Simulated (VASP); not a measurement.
# CsCl (Pm-3m) in VASP: a series of runs

The runs below take CsCl through elastic constants, with PBEsol.

All numbers are computed with VASP 6.6.1; they aren't measurements. Logs are shortened: lines on timing, memory, paths and dates and some standing lists are left out, and cuts for length are marked.

## Step 1: The cell of the first run

It takes space group Pm-3m (No. 221, cubic). The conventional cell has a = 3.637 Å, b = 3.637 Å, c = 3.637 Å, α = 90.00°, β = 90.00°, γ = 90.00°. Within 4.1 Å of Cs (site symmetry m-3m) lie 8 Cl at 3.15 Å and 6 Cs at 3.64 Å. Cl (site symmetry m-3m) has 8 Cs at 3.15 Å and 6 Cl at 3.64 Å within 4.1 Å.

## Step 2: Elastic constants, PBEsol

File INCAR:

```
ALGO = Normal
EDIFF = 1E-8
ENCUT = 500
GGA = PS
GGA_COMPAT = F
IBRION = 6
ISIF = 3
ISMEAR = 0
LASPH = T
LCHARG = F
LREAL = F
LWAVE = F
NELM = 120
NFREE = 2
NSW = 1
POTIM = 0.015
PREC = Accurate
SIGMA = 0.01
```

File KPOINTS:

```
k-points
0
Gamma
  6 6 6
```

File POSCAR:

```
CsCl
1.0
    3.6369583661      0.0000000000      0.0000000000
    0.0000000000      3.6369583661      0.0000000000
    0.0000000000      0.0000000000      3.6369583661
Cs Cl
1 1
Direct
    0.0000000000      0.0000000000      0.0000000000
    0.5000000000      0.5000000000      0.5000000000
```

Potentials or basis: VASP PAW PBE potentials, release 64 (Cs_sv, Cl).

Run with:

```console
$ cat potpaw_PBE.64/Cs_sv/POTCAR potpaw_PBE.64/Cl/POTCAR > POTCAR
$ mpirun -np 1 vasp_std > vasp.out
```

OUTCAR:

```text
EDIFF = 1E-8
   ENCUT = 500
   GGA = PS
   IBRION = 6
   ISIF = 3
   ISMEAR = 0
   LASPH = T
   LREAL = F
   NELM = 120
   NFREE = 2
   NSW = 1
   POTIM = 0.015
   PREC = Accurate

 ion  position               nearest neighbor table
   1  0.000  0.000  0.000-
   2  0.500  0.500  0.500-

  LATTYP: Found a simple cubic cell.
 ALAT       =     3.6369583661

  Lattice vectors:

 A1 = (   3.6369583661,   0.0000000000,   0.0000000000)
 A2 = (   0.0000000000,   3.6369583661,   0.0000000000)
 A3 = (   0.0000000000,   0.0000000000,   3.6369583661)

Analysis of symmetry for initial positions (statically):
=====================================================================
 Subroutine PRICEL returns:
 Original cell was already a primitive cell.

 Routine SETGRP: Setting up the symmetry group for a
 simple cubic supercell.

 Subroutine GETGRP returns: Found 48 space group operations
 (whereof 48 operations were pure point group operations)
 out of a pool of 48 trial point group operations.

The static configuration has the point symmetry O_h .

Analysis of symmetry for dynamics (positions and initial velocities):
=====================================================================
 Subroutine PRICEL returns:
 Original cell was already a primitive cell.

 Routine SETGRP: Setting up the symmetry group for a
 simple cubic supercell.

 Subroutine GETGRP returns: Found 48 space group operations
 (whereof 48 operations were pure point group operations)
 out of a pool of 48 trial point group operations.

The dynamic configuration has the point symmetry O_h .

 Subroutine INISYM returns: Found 48 space group operations
 (whereof 48 operations are pure point group operations),
 and found     1 'primitive' translations

----------------------------------------------------------------------------------------

                                     Primitive cell

  volume of cell :      48.1077

  direct lattice vectors                    reciprocal lattice vectors
     3.636958366  0.000000000  0.000000000     0.274955031  0.000000000  0.000000000
     0.000000000  3.636958366  0.000000000     0.000000000  0.274955031  0.000000000
     0.000000000  0.000000000  3.636958366     0.000000000  0.000000000  0.274955031

  length of vectors
     3.636958366  3.636958366  3.636958366     0.274955031  0.274955031  0.274955031

  position of ions in fractional coordinates (direct lattice)
     0.000000000  0.000000000  0.000000000
     0.500000000  0.500000000  0.500000000

  ion indices of the primitive-cell ions
   primitive index   ion index
                 1           1
                 2           2

----------------------------------------------------------------------------------------

 KPOINTS: k-points

Automatic generation of k-mesh.
 Grid dimensions read from file:
 generate k-points for:    6    6    6

 Generating k-lattice:

  Cartesian coordinates                     Fractional coordinates (reciprocal lattice)
     0.045825838  0.000000000  0.000000000     0.166666667  0.000000000  0.000000000
     0.000000000  0.045825838  0.000000000     0.000000000  0.166666667  0.000000000
[... 106 lines left out ...]

  FORCE on cell =-STRESS in cart. coord.  units (eV):
  Direction    XX          YY          ZZ          XY          YZ          ZX
  --------------------------------------------------------------------------------------
  -------------------------------------------------------------------------------------
  Total        4.6132017      4.6132017      4.6132017      0.0000000      0.0000000     -0.0000000
  in kB      153.6377853    153.6377853    153.6377853      0.0000000      0.0000000     -0.0000000
  external PRESSURE =     153.6377853 kB  Pullay stress =       0.0000000 kB
[... 89 lines left out ...]
  FREE ENERGIE OF THE ION-ELECTRON SYSTEM (eV)
  ---------------------------------------------------
  free  energy   TOTEN  =        -6.1086462871 eV

  energy  without entropy=       -6.1086462871  energy(sigma->0) =       -6.10864629

[... ionic steps 4 to 14 ...]

--------------------------------------- Ionic step       15  -------------------------------------------

 number of electron      15.9999998 magnetization

------------------------ aborting loop because EDIFF is reached ----------------------------------------
[... 67 lines left out ...]
--------------------------------------- Ionic step       17  -------------------------------------------

 number of electron      15.9999999 magnetization

 Free energy of the ion-electron system (eV)
  ---------------------------------------------------
  ext. energy  EPLUGINS =         0.00000000
  ---------------------------------------------------
  free energy    TOTEN  =        -6.18118412 eV

  energy without entropy =       -6.18118412  energy(sigma->0) =       -6.18118412

 E-fermi :   2.4213     XC(G=0): -10.3334

 val. band max:        2.3627716558   @ k =   0.0000   0.0000   0.0000
 cond. band min:       6.6438099821   @ k =   0.0000   0.0000   0.0000
 fundamental gap:      4.2810383263
 Fermi energy:         2.4213476615

 k-point     1 :       0.0000    0.0000    0.0000
  band No.  band energies     occupation
      1     -17.2303      2.00000
      2     -10.5700      2.00000
      3      -3.2662      2.00000
      4      -3.2662      2.00000
      5      -3.2657      2.00000
      6       2.3617      2.00000
      7       2.3628      2.00000
      8       2.3628      2.00000
      9       6.6438      0.00000
     10       6.6454      0.00000
     11       9.5881      0.00000
     12      13.3607      0.00000
[... 331 lines left out ...]
 k-point    24 :       0.0000    0.1667    0.1667
  band No.  band energies     occupation
      1     -17.0510      2.00000
      2     -10.7418      2.00000
      3      -3.8862      2.00000
      4      -3.1220      2.00000
      5      -3.0239      2.00000
      6       1.1433      2.00000
      7       2.0005      2.00000
      8       2.2070      2.00000
      9       7.5923      0.00000
     10       8.4271      0.00000
     11      10.6269      0.00000
     12      12.1868      0.00000

 [... further k-points ...]

------------------------ aborting loop because EDIFF is reached ----------------------------------------

  FORCE on cell =-STRESS in cart. coord.  units (eV):
  Direction    XX          YY          ZZ          XY          YZ          ZX
  --------------------------------------------------------------------------------------
  -------------------------------------------------------------------------------------
  Total        4.6135846      4.6153438      4.6153438      0.0000000      0.0000000      0.0000000
  in kB      153.6505368    153.7091259    153.7091259      0.0000000      0.0000000      0.0000000
  external PRESSURE =     153.6895962 kB  Pullay stress =       0.0000000 kB
[... 17 lines left out ...]
  FREE ENERGIE OF THE ION-ELECTRON SYSTEM (eV)
  ---------------------------------------------------
  free  energy   TOTEN  =        -6.1811841166 eV

  energy  without entropy=       -6.1811841166  energy(sigma->0) =       -6.18118412

 INTERNAL STRAIN TENSORS FROM STRAINED CELLS
 ============================================

 INTERNAL STRAIN TENSOR FOR ION    1 for displacements in x,y,z  (eV/Angst):
          X           Y           Z          XY          YZ          ZX
  --------------------------------------------------------------------------------
  x     0.00000     0.00000     0.00000     0.00000     0.00000    -0.00000
  y     0.00000     0.00000     0.00000     0.00000     0.00000     0.00000
  z     0.00000     0.00000     0.00000     0.00000     0.00000     0.00000

 INTERNAL STRAIN TENSORS FROM DISPLACED ATOMS
 ============================================

 INTERNAL STRAIN TENSOR FOR ION    1 for displacements in x,y,z  (eV/Angst):
          X           Y           Z          XY          YZ          ZX
  --------------------------------------------------------------------------------
  x     0.00000     0.00000     0.00000     0.00000     0.00000     0.00000
  y     0.00000     0.00000     0.00000     0.00000     0.00000     0.00000
  z     0.00000     0.00000     0.00000     0.00000     0.00000     0.00000

 INTERNAL STRAIN TENSOR FOR ION    2 for displacements in x,y,z  (eV/Angst):
          X           Y           Z          XY          YZ          ZX
  --------------------------------------------------------------------------------
  x     0.00000     0.00000     0.00000     0.00000     0.00000     0.00000
  y     0.00000     0.00000     0.00000     0.00000     0.00000     0.00000
  z     0.00000     0.00000     0.00000     0.00000     0.00000     0.00000

 Eigenvectors and eigenvalues of the dynamical matrix
 ----------------------------------------------------

   1 f  =    6.157532 THz    38.688916 2PiTHz  205.393166 cm-1    25.465496 meV
             X         Y         Z           dx          dy          dz
      0.000000  0.000000  0.000000     0.458999   -0.000000    0.000000
      1.818479  1.818479  1.818479    -0.888437    0.000000    0.000000
[... 21 lines left out ...]
   6 f/i=    0.000700 THz     0.004398 2PiTHz    0.023348 cm-1     0.002895 meV
             X         Y         Z           dx          dy          dz
      0.000000  0.000000  0.000000    -0.888437    0.000000    0.000000
      1.818479  1.818479  1.818479    -0.458999    0.000000    0.000000

--------------------------------------------------------------------------------------------------------

 ELASTIC MODULI CONTR FROM IONIC RELAXATION (kBar)
 Direction    XX          YY          ZZ          XY          YZ          ZX
 --------------------------------------------------------------------------------
 XX           0.0000      0.0000      0.0000      0.0000      0.0000      0.0000
 YY           0.0000      0.0000      0.0000      0.0000      0.0000      0.0000
 ZZ           0.0000      0.0000      0.0000      0.0000      0.0000      0.0000
 XY           0.0000      0.0000      0.0000      0.0000      0.0000      0.0000
 YZ           0.0000      0.0000      0.0000      0.0000      0.0000      0.0000
 ZX           0.0000      0.0000      0.0000      0.0000      0.0000      0.0000
 --------------------------------------------------------------------------------

 TOTAL ELASTIC MODULI (kBar)
 Direction    XX          YY          ZZ          XY          YZ          ZX
 --------------------------------------------------------------------------------
 XX         951.5446    569.9266    569.9266      0.0000     -0.0000     -0.0000
 YY         569.9266    951.5446    569.9266      0.0000      0.0000     -0.0000
 ZZ         569.9266    569.9266    951.5446     -0.0000     -0.0000     -0.0000
 XY           0.0000      0.0000     -0.0000    561.9073      0.0000      0.0000
 YZ          -0.0000      0.0000     -0.0000      0.0000    561.9073      0.0000
 ZX          -0.0000     -0.0000     -0.0000      0.0000      0.0000    561.9073
 --------------------------------------------------------------------------------
```

Wall time 4.1 min (1 thread of Oxide Virtual Turin-like, shared host); peak memory 0.2 GiB.

What came out:

| Quantity | Value |
| --- | --- |
| Elastic constants C11, C12, C44 | 111, 72, 56 GPa |
| Voigt bulk modulus | 85 GPa |
| Highest phonon frequency at Γ, LO-TO splitting left out | 205 cm⁻¹ |

Phonon frequencies in cm⁻¹ (negative: imaginary):
```csv
q point,frequencies
"(0.000, 0.000, 0.000)",0 0 0 205 205 205
```

Elastic tensor in Voigt notation (GPa, in the Cartesian axes of the cell as first typed):
```
111  72  72   0   0   0
 72 111  72   0   0   0
 72  72 111   0   0   0
  0   0   0  56   0   0
  0   0   0   0  56   0
  0   0   0   0   0  56
```

Clamped-ion elastic tensor (GPa):
```
111  72  72   0   0   0
 72 111  72   0   0   0
 72  72 111   0   0   0
  0   0   0  56   0   0
  0   0   0   0  56   0
  0   0   0   0   0  56
```

Note on the elastic constants: the cell is under a pressure of 15.4 GPa, the mean of the first three numbers on the first "in kB" line of OUTCAR. By the convention of its IBRION = 6 tables, VASP leaves the pressure out of the nine constants of the upper-left block (C11, C12, …, C33). The slopes of stress against strain, which give the moduli and decide stability, include it. So 15.4 GPa was added to those nine, and the others, such as C44, are unchanged. That makes C11 111 GPa in place of 95, and the Voigt bulk modulus 85 GPa in place of 70. The table in the OUTCAR excerpt is as VASP printed it.

Caveat: the cell is under stress, which shifts elastic constants; the PAW data sets were made with another functional, which shifts forces and pressure a little; spin-orbit coupling is left out, which moves the levels of the heavy elements.

[end of part 1 of 3]
